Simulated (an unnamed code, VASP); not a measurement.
## Two plane-wave programs on Zr3O2

```xyz
5
Lattice="4.8221 0.0000 0.0000 -2.4110 4.1760 0.0000 0.0000 0.0000 4.0954" Properties=species:S:1:pos:R:3 pbc="T T T"
Zr    0.0000    0.0000    0.0000
Zr    0.0000    2.7840    2.0469
Zr    2.4110    1.3920    2.0485
O     0.0000    2.7840   -0.0008
O     2.4110    1.3920    4.0962
```

Alike in both runs: functional PBE; k mesh 6 × 6 × 4; occupations gaussian, width 0.1 eV; no spin polarisation.

The unnamed code relaxed the structure, and its values are those at the end. VASP's run is a single point on that final structure, the one shown.

```csv
,VASP,unnamed code
version,VASP 6.6.1,unnamed code
potentials or method,"VASP PAW PBE potentials, release 64 (Zr_sv, O)","scalar-relativistic, plane waves, PAW"
plane-wave cutoff (eV),520,420
valence electrons in the cell,48,48
```

|  | VASP | unnamed code | unnamed code less VASP |
| --- | --- | --- | --- |
| gap on the k mesh at the Fermi level (eV) | none | none | - |
| pressure (GPa) | 0.2 | 0.0 | -0.17 |

A gap of «none» marks a metal or a gap that the smearing closes. With one functional, cell and mesh, what is left measures potentials, basis and numerics.

The k mesh is coarse, so the values compare programs but aren't converged.

Cost of the runs:

- unnamed code: 48 s of wall time on 1 thread of an Arm Neoverse V2, started by `dft run input.yaml --threads 1 --pin off --max-ram 2560MiB --backend cpu --events-out ev --progress --plain --runs-dir out`.

Each run was timed once on a shared host, so it is rough. The unnamed code's time covers its whole relaxation, of 18 steps. The unnamed code was a development build.
